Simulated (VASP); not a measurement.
Input of a VASP 6.6.1 run:

The input INCAR:

```
SYSTEM = Ge
PREC = Accurate
ENCUT = 520
EDIFF = 1E-8
ISMEAR = -1
SIGMA = 0.05
LREAL = .FALSE.
LASPH = .TRUE.
NELM = 60
ALGO = Normal
ISIF = 2
LWAVE = .FALSE.
LCHARG = .FALSE.
GGA = PE
LEFG = .TRUE.
NBANDS = 21
```

The input KPOINTS:

```
regular mesh
0
G
  11 11 11
  0 0 0
```

POSCAR

```
Ge
1.0
    0.0000000000      2.9372003299      2.9372003299
    2.9372003299      0.0000000000      2.9372003299
    2.9372003299      2.9372003299      0.0000000000
Ge
2
Direct
    0.0000000000      0.0000000000      0.0000000000
    0.2500000000      0.2500000000      0.2500000000
```

Potentials or basis: VASP PAW PBE potentials, release 64 (Ge_d).

Run with:

```bash
$ cat potpaw_PBE.64/Ge_d/POTCAR > POTCAR
$ mpirun -np 1 vasp_std > vasp.out
```

Q: What does it give for the pressure?

A: -3.0 GPa.

Q: Predict the band gap on the k mesh.

A: Zero (band 14 reaches 3.96 eV, above the bottom of band 15 at 3.84 eV).

Caveat: without QUAD_EFG the Cq values of the log hold for a quadrupole moment of 1 mb, not for the nuclei.

Timing: the VASP run behind this (2 atoms in its input) took 18 s of wall time on one MPI rank of Intel Xeon 6975P-C (Granite Rapids). The host was shared, so the time is rough.
